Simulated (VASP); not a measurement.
Runs of VASP 6.6.1 on Au. The structure is that of space group Fm-3m (No. 225), or close to it. The cells are those of the table. 

```tsv
cell	gap on the mesh (eV)	pressure (GPa)
a = 2.377 Å, angles 60.0°, 1 atom	none	(a)
a = 2.732 Å, angles 60.0°, 1 atom	none	58.1
a = 2.432 Å, angles 60.0°, 1 atom	none	393.8
a = 2.912 Å, angles 60.0°, 1 atom	none	4.2
```

Alike in all rows: task single point; level PBE; potentials or basis VASP PAW PBE potentials, release 64 (Au); no spin polarisation; k mesh 22 × 22 × 22; cutoff (eV) 500; smearing gaussian 0.05 eV.

Problem. Estimate the missing entries.

Solution. (a) 530.4.

Caveats: the cell stands under pressure; spin-orbit coupling is left out, which moves the levels of the heavy elements.

A k mesh can miss the band edges, and the runs leave out spin-orbit coupling on Au.

A gap of «none» marks levels without a gap at the run's occupations.

Cost: 4 timed runs behind this (PBE single point) needed 17 to 72 s of wall time each, on one MPI rank of Intel Xeon (Emerald Rapids) or Intel Xeon 8481C. Launch command: `mpirun -np 1 vasp_std > vasp.out`. The hosts were shared with other jobs, which can slow a run.
